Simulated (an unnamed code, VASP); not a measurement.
# One calculation of Si, two programs

INCAR

```
ALGO = Normal
EDIFF = 1E-6
ENCUT = 520
GGA = PS
ISIF = 2
ISMEAR = -1
LASPH = True
LCHARG = False
LREAL = False
LWAVE = False
NBANDS = 16
NELM = 60
PREC = Accurate
SIGMA = 0.05
```

KPOINTS

```
k-points
0
Gamma
  8 8 8
```

POSCAR

```
Si
1.0
   -3.2805003442      3.2805003442      1.8964042905
    3.2805003442     -3.2805003442      1.8964042905
    3.2805003442      3.2805003442     -1.8964042905
Si
4
Direct
    0.8211989400      0.1788010600      0.0000000000
    0.1788010600      0.8211989400      0.0000000000
    0.8211989400      0.8211989400      0.6423978800
    0.1788010600      0.1788010600      0.3576021200
```

File input.yaml:

```yaml
crystal:
  lattice:
    - [-3.2805003442, 3.2805003442, 1.8964042905]
    - [3.2805003442, -3.2805003442, 1.8964042905]
    - [3.2805003442, 3.2805003442, -1.8964042905]
  atoms:
    - { symbol: Si, position: [0.82119894, 0.17880106, 0.0] }
    - { symbol: Si, position: [0.17880106, 0.82119894, 0.0] }
    - { symbol: Si, position: [0.82119894, 0.82119894, 0.64239788] }
    - { symbol: Si, position: [0.17880106, 0.17880106, 0.35760212] }
kpoints:
  mp_grid: { grid: [8, 8, 8] }
scf:
  occupations: { method: fermi_dirac, width: 0.05 }
hamiltonian:
  xc: pbesol
  pseudopotentials: { kind: all_electron, lapw: { basis_error: 0.001 } }
output:
  forces: true
  stress: true
  eigenvalues: true
```

Change from the starting cell: volume scaled by 0.96.

Alike in both runs: task single point; functional PBEsol; k mesh 8 × 8 × 8; occupations fermi-dirac, width 0.05 eV; no spin polarisation.

|  | VASP | unnamed code |
| --- | --- | --- |
| version | VASP 6.6.1 | unnamed code |
| potentials or method | VASP PAW PBE potentials, release 64 (Si), cutoff 520 eV | all-electron LAPW, scalar-relativistic |

The unnamed code gave:

| Item | Value |
| --- | --- |
| gap on the k mesh at the Fermi level (eV) | 0.09 |
| least direct gap on the mesh (eV) | 0.24 |
| pressure (GPa) | 3.4 |
| traceless stress, the component that is largest in VASP (GPa) | 0.09 |
| rms of the force components (eV/Å) | 0.027 |

Task: Estimate VASP's values.

Result: gap on the k mesh at the Fermi level (eV): 0.08; least direct gap on the mesh (eV): 0.23; pressure (GPa): 3.6; traceless stress, the component that is largest in VASP (GPa): 0.09; rms of the force components (eV/Å): 0.028.

VASP's potentials were made for PBE, not for PBEsol. Atom by atom the forces differ by 0.002 eV/Å (rms over components). The unnamed code ran all-electron here, and VASP with PAW potentials.

Time and hardware:

|  | VASP | unnamed code |
| --- | --- | --- |
| wall time | not given | 8.6 s |
| run on | 1 core | 2 threads |
| processor | Intel Xeon Platinum 8488C (Sapphire Rapids) | Intel Xeon 6975P-C (Granite Rapids) |
| launch command | `mpirun -np 1 vasp_std > vasp.out` | `dft run input.yaml --threads 2 --pin off --max-ram 8192MiB --backend cpu --events-out ev --progress --plain --runs-dir out` |

Each run was timed once on a shared host, so it is rough. A run may also have computed things that aren't shown. The unnamed code was a development build.
